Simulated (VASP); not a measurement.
# C41O in VASP: notebook

The runs below take C41O through single point, with PBE+D3(BJ).

Program: VASP 6.6.1. These are calculated values, not measurements. Logs are shortened: lines on timing, memory, paths and dates and some standing lists are left out, and cuts for length are marked.

### 1 The cell of the first run

The cell holds a slab with vacuum, 42 atoms: a = 7.295 Å, b = 8.539 Å, c = 23.581 Å, α = 90.00°, β = 90.00°, γ = 112.97°.

### 2 Single point, PBE+D3(BJ)

INCAR reads:

```
PREC = Accurate
ENCUT = 520
EDIFF = 1E-6
ISMEAR = 0
SIGMA = 0.05
LREAL = Auto
LASPH = T
NELM = 100
ALGO = Normal
ISIF = 2
LWAVE = F
LCHARG = F
LDIPOL = T
IDIPOL = 3
DIPOL = 0.5 0.5 0.285
GGA = PE
IVDW = 12
NBANDS = 112
LUSENCCL = F
```

KPOINTS reads:

```
regular mesh
0
Gamma
  4 4 1
```

POSCAR reads:

```
C41O
1.0
    7.2946484380      0.0000000000      0.0000000000
   -3.3317658956      7.8620301879      0.0000000000
    0.0000000000      0.0000000000     23.5809581711
C O
41 1
Direct
    0.2500899670      0.1666966556      0.1696283913
    0.2500899670      0.6666966556      0.1696283913
    0.7500899670      0.1666966556      0.1696283913
    0.7500899670      0.6666966556      0.1696283913
    0.2499100331      0.3333033444      0.1696283913
    0.2499100331      0.8333033444      0.1696283913
    0.7499100330      0.3333033444      0.1696283913
    0.7499100331      0.8333033444      0.1696283913
    0.2500899670      0.4166966557      0.2218942371
    0.2500899670      0.9166966557      0.2218942371
    0.7500899670      0.4166966557      0.2218942371
    0.7500899670      0.9166966557      0.2218942371
    0.2499100331      0.0833033444      0.2218942371
    0.2499100331      0.5833033444      0.2218942371
    0.7499100331      0.0833033444      0.2218942371
    0.7499100331      0.5833033444      0.2218942371
    0.2500106166      0.1676584830      0.2741412246
    0.2500106166      0.6676584830      0.2741412246
    0.7500106166      0.1676584830      0.2741412246
    0.7500106166      0.6676584830      0.2741412246
    0.2499893834      0.3323415170      0.2741412246
    0.2499893834      0.8323415170      0.2741412246
    0.7499893834      0.3323415170      0.2741412246
    0.7499893834      0.8323415170      0.2741412246
    0.2500643137      0.4183240206      0.3266192408
    0.2500643137      0.9183240206      0.3266192408
    0.7500643137      0.4183240206      0.3266192408
    0.7500643137      0.9183240206      0.3266192408
    0.2499356863      0.0816759794      0.3266192408
    0.2499356863      0.5816759794      0.3266192408
    0.7499356863      0.0816759794      0.3266192408
    0.7499356863      0.5816759794      0.3266192408
    0.2498811848      0.1772167637      0.3744953071
    0.2498811848      0.6772167637      0.3744953071
    0.7498811848      0.1772167637      0.3744953071
    0.7498811848      0.6772167637      0.3744953071
    0.2501188152      0.3227832363      0.3744953071
    0.2501188152      0.8227832363      0.3744953071
    0.7501188152      0.3227832363      0.3744953071
    0.7501188152      0.8227832363      0.3744953071
    0.2498811848      0.1772167637      0.5504847630
    0.2498811848      0.1772167637      0.5017166005
```

Potentials or basis: VASP PAW PBE potentials, release 64 (C, O).

Launch:

```sh
> cat potpaw_PBE.64/C/POTCAR potpaw_PBE.64/O/POTCAR > POTCAR
> mpirun -np 1 vasp_std > vasp.out
```

OUTCAR:

```text
PREC = Accurate
   ENCUT = 520
   EDIFF = 1E-6
   ISMEAR = 0
   LREAL = Auto
   LASPH = T
   NELM = 100
   ISIF = 2
   GGA = PE
   IVDW = 12
 IVDW          = 12

 ion  position               nearest neighbor table
   1  0.250  0.167  0.170-  13 1.42   5 1.42
   2  0.250  0.667  0.170-  14 1.42   6 1.42
   3  0.750  0.167  0.170-  15 1.42   7 1.42
   4  0.750  0.667  0.170-  16 1.42   8 1.42
   5  0.250  0.333  0.170-   9 1.42   1 1.42
   6  0.250  0.833  0.170-  10 1.42   2 1.42
   7  0.750  0.333  0.170-  11 1.42   3 1.42
   8  0.750  0.833  0.170-  12 1.42   4 1.42
   9  0.250  0.417  0.222-   5 1.42  14 1.42  21 1.43
  10  0.250  0.917  0.222-   6 1.42  13 1.42  22 1.43
  11  0.750  0.417  0.222-   7 1.42  16 1.42  23 1.43
  12  0.750  0.917  0.222-   8 1.42  15 1.42  24 1.43
  13  0.250  0.083  0.222-   1 1.42  10 1.42  17 1.43
  14  0.250  0.583  0.222-   2 1.42   9 1.42  18 1.43
[... 16 lines left out ...]
  31  0.750  0.082  0.327-  35 1.39  28 1.40  19 1.44
  32  0.750  0.582  0.327-  36 1.39  27 1.40  20 1.44
  33  0.250  0.177  0.374-  37 1.24  29 1.39
  34  0.250  0.677  0.374-  38 1.24  30 1.39
  35  0.750  0.177  0.374-  39 1.24  31 1.39
  36  0.750  0.677  0.374-  40 1.24  32 1.39
  37  0.250  0.323  0.374-  33 1.24  25 1.39
  38  0.250  0.823  0.374-  34 1.24  26 1.39
  39  0.750  0.323  0.374-  35 1.24  27 1.39
  40  0.750  0.823  0.374-  36 1.24  28 1.39
  41  0.250  0.177  0.550-  42 1.15
  42  0.250  0.177  0.502-  41 1.15

  LATTYP: Found a simple monoclinic cell.
 ALAT       =     7.2946484380
 B/A-ratio  =     3.2326380595
 C/A-ratio  =     1.1705654015
 COS(beta)  =    -0.3901884672

  Lattice vectors:

 A1 = (   7.2946484380,   0.0000000000,   0.0000000000)
 A2 = (   0.0000000000,   0.0000000000, -23.5809581711)
 A3 = (  -3.3317658956,   7.8620301879,   0.0000000000)

Analysis of symmetry for initial positions (statically):
=====================================================================
 Subroutine PRICEL returns:
 Original cell was already a primitive cell.

 Routine SETGRP: Setting up the symmetry group for a
 simple monoclinic supercell.

 Subroutine GETGRP returns: Found  1 space group operations
 (whereof  1 operations were pure point group operations)
 out of a pool of  4 trial point group operations.

The static configuration has the point symmetry C_1 .
[... 184 lines left out ...]
   ISIF   =      2    stress and relaxation
   ISYM   =      2    0-nonsym 1-usesym 2-fastsym
   POTIM  = 0.5000    time-step for ionic-motion
   TEBEG  =    0.0;   TEEND  =   0.0 temperature during run
   PSTRESS=    0.0 pullay stress
   NELECT =     170.0000    total number of electrons
   NUPDOWN=      -1.0000    fix difference up-down
   EMIN   =  10.00;   EMAX   =-10.00  energy-range for DOS
   EFERMI =   0.00;   METHOD = LEGACY
   ISMEAR =     0;   SIGMA  =   0.05  broadening in eV -4-tet -1-fermi 0-gaus
   EFERMI_NEDOS =   21; number of points for ismear=-14 and -15
   IALGO  =     38    algorithm
   IMIX   =      4    mixing-type and parameters
     AMIX     =   0.40;   BMIX     =  1.00
     AMIX_MAG =   1.60;   BMIX_MAG =  1.00
  volume/ion in A,a.u.               =      32.20       217.29
  Fermi-wavevector in a.u.,A,eV,Ry     =   0.820083  1.549732  9.150402  0.672536
  Thomas-Fermi vector in A             =   1.931002
   LORBIT       =      0    0 simple, 1 ext, 2 COOP (PROOUT), +10 PAW based schemes
   GGA     = PE    functional components
   LHFCALC =     F    Hartree Fock is set to
   AEXX    =    0.0000 exact exchange contribution
   IVDW    =    12    specifies the selected vdW correction
   LEPSILON=     F    determine dielectric tensor
   LRPA    =     F    only Hartree local field effects (RPA)
 non-spin polarized calculation
 Gauss-broadening in eV      SIGMA  =   0.05
  energy-cutoff  :      520.00
  volume of cell :     1352.39
 maximum number of plane-waves:     36453
   NGX = 27   NGY = 31   NGZ = 87

 dipolmoment           0.000000      0.000000      0.121880 electrons x Angstroem

 number of electron     169.9999997 magnetization

 dipolmoment           0.000000      0.000000     -0.288266 electrons x Angstroem

 Free energy of the ion-electron system (eV)
  ---------------------------------------------------
  ext. energy  EPLUGINS =         0.00000000
  ---------------------------------------------------
  free energy    TOTEN  =      -344.80878073 eV

  energy without entropy =     -344.79272554  energy(sigma->0) =     -344.80075314

 E-fermi :  -3.2485     XC(G=0):  -3.7254

 val. band max:       -3.2524306328   @ k =   0.5000   0.2500   0.0000
 cond. band min:      -3.2429533674   @ k =  -0.2500   0.2500   0.0000
 fundamental gap:      0.0094772654
 Fermi energy:        -3.2484939020

 k-point     1 :       0.0000    0.0000    0.0000
  band No.  band energies     occupation
      1     -26.9409      2.00000
      2     -22.0133      2.00000
      3     -21.7334      2.00000
      4     -20.6400      2.00000
      5     -20.5149      2.00000
      6     -20.3794      2.00000
[... 989 lines left out ...]
     96      -0.3261      0.00000
     97      -0.3259      0.00000
 [bands above 97 left out]

------------------------ aborting loop because EDIFF is reached ----------------------------------------

 vacuum level on the upper side and lower side of the slab       (xc-potential included)        -0.449         0.440

 Edisp (eV)   -4.74817

 E8    (eV) :    -1.4122

  FORCE on cell =-STRESS in cart. coord.  units (eV):
  Direction    XX          YY          ZZ          XY          YZ          ZX
  --------------------------------------------------------------------------------------
  -------------------------------------------------------------------------------------
  Total      -0.02518    -5.64095   -10.25529     2.36117    -0.08058     0.03205
  in kB      -0.02983    -6.68286   -12.14949     2.79729    -0.09547     0.03797
  external pressure =       -6.29 kB  Pullay stress =        0.00 kB

 VOLUME and BASIS-vectors are now :
 -----------------------------------------------------------------------------
  energy-cutoff  :      520.00
  volume of cell :     1352.39
      direct lattice vectors                 reciprocal lattice vectors
     7.294648438  0.000000000  0.000000000     0.137086798  0.058094552 -0.000000000
    -3.331765896  7.862030188  0.000000000     0.000000000  0.127193610  0.000000000
     0.000000000  0.000000000 23.580958171     0.000000000 -0.000000000  0.042407098

 POSITION                                       TOTAL-FORCE (eV/Angst)
 -----------------------------------------------------------------------------------
      1.26892      1.31057      4.00000        -2.577811      6.081652      1.101617
     -0.39696      5.24159      4.00000        -2.575086      6.075457      1.103001
      4.91625      1.31057      4.00000        -2.575242      6.076109      1.103016
      3.25037      5.24159      4.00000        -2.575202      6.075951      1.103079
      0.71252      2.62044      4.00000         2.577914     -6.081771      1.101282
     -0.95337      6.55146      4.00000         2.575122     -6.075467      1.103323
[... 34 lines left out ...]
      1.23235      1.39328     12.98096        -0.004445      0.004220     -0.712815
      1.23235      1.39328     11.83096         0.018753     -0.039249      0.877348
 -----------------------------------------------------------------------------------
    total drift:                               -0.000970      0.000977     -0.078313

  FREE ENERGIE OF THE ION-ELECTRON SYSTEM (eV)
  ---------------------------------------------------
  free  energy   TOTEN  =      -349.5569458392 eV

  energy  without entropy=     -349.5408906425  energy(sigma->0) =     -349.54891824

 vacuum level on the upper side and lower side of the slab         2.348         3.258
```

OSZICAR:

```text
N       E                     dE             d eps       ncg     rms          rms(c)
DAV:   1     0.143657148481E+04    0.14366E+04   -0.67895E+04  2344   0.119E+03
DAV:   2    -0.114170521064E+03   -0.15507E+04   -0.14967E+04  3192   0.287E+02
DAV:   3    -0.361792033328E+03   -0.24762E+03   -0.24427E+03  2560   0.117E+02
[... 18 lines left out ...]
DAV:  22    -0.344808753559E+03   -0.61012E-04   -0.18874E-06  1912   0.291E-03    0.131E-03
DAV:  23    -0.344808769719E+03   -0.16159E-04   -0.46835E-07  1576   0.144E-03    0.821E-04
DAV:  24    -0.344808777206E+03   -0.74878E-05   -0.25448E-07  1512   0.911E-04    0.453E-04
DAV:  25    -0.344808780311E+03   -0.31048E-05   -0.16479E-07  1528   0.651E-04    0.245E-04
DAV:  26    -0.344808780734E+03   -0.42285E-06   -0.57512E-08  1456   0.396E-04
   1 F= -.34955695E+03 E0= -.34954892E+03  d E =-.160552E-01
```

stdout:

```text
Offloading initialized ...    1 GPUs detected
 POSCAR found type information on POSCAR C O
 POSCAR found :  2 types and      42 ions
 scaLAPACK will be used selectively (only on CPU)
 LDA part: xc-table for (Slater+PW92), standard interpolation
 POSCAR, INCAR and KPOINTS ok, starting setup
 FFT: planning ... GRIDC
 FFT: planning ... GRID_SOFT
 FFT: planning ... GRID
 WAVECAR not read
 entering main loop
```

It took 2.8 min on 1 × NVIDIA H100 80GB with 1 thread of AMD EPYC 7R13 (Zen 3), shared host; peak memory 2.4 GiB.

What came out:

| Quantity | Value |
| --- | --- |
| Free energy | -349.5569 eV |
| Largest force | 6.697 eV/Å |
| Band gap on the k mesh | 0.01 eV (least direct gap 0.03 eV) |
| Dispersion energy per atom | -0.113 eV |

Forces in eV/Å, atoms in the order of the input:
```
C   -2.578  6.082  1.102
C   -2.575  6.075  1.103
C   -2.575  6.076  1.103
C   -2.575  6.076  1.103
C    2.578 -6.082  1.101
C    2.575 -6.075  1.103
C    2.575 -6.076  1.103
C    2.575 -6.076  1.103
C   -0.159  0.375 -1.156
C   -0.161  0.381 -1.158
C   -0.161  0.381 -1.156
C   -0.161  0.381 -1.157
C    0.161 -0.379 -1.155
C    0.162 -0.381 -1.158
C    0.161 -0.381 -1.156
C    0.161 -0.381 -1.157
C    0.001 -0.003  0.008
C    0.001 -0.001  0.017
C    0.002 -0.005  0.017
C    0.002 -0.005  0.017
C   -0.007  0.016  0.004
C   -0.001  0.002  0.016
C   -0.002  0.005  0.017
C   -0.002  0.005  0.017
C    0.019 -0.020 -0.011
C    0.001  0.023 -0.014
C    0.001  0.021 -0.011
C    0.002  0.022 -0.011
C   -0.004 -0.015  0.021
C    0.000 -0.025 -0.011
C   -0.001 -0.021 -0.011
C   -0.002 -0.022 -0.011
C    0.008 -0.017 -0.106
C    0.032 -0.072  0.048
C    0.036 -0.082  0.052
C    0.036 -0.081  0.049
C   -0.035  0.079  0.020
C   -0.032  0.073  0.049
C   -0.037  0.081  0.051
C   -0.035  0.082  0.051
C   -0.004  0.004 -0.713
O    0.019 -0.039  0.877
```

(Continued in part 2 of 2.)
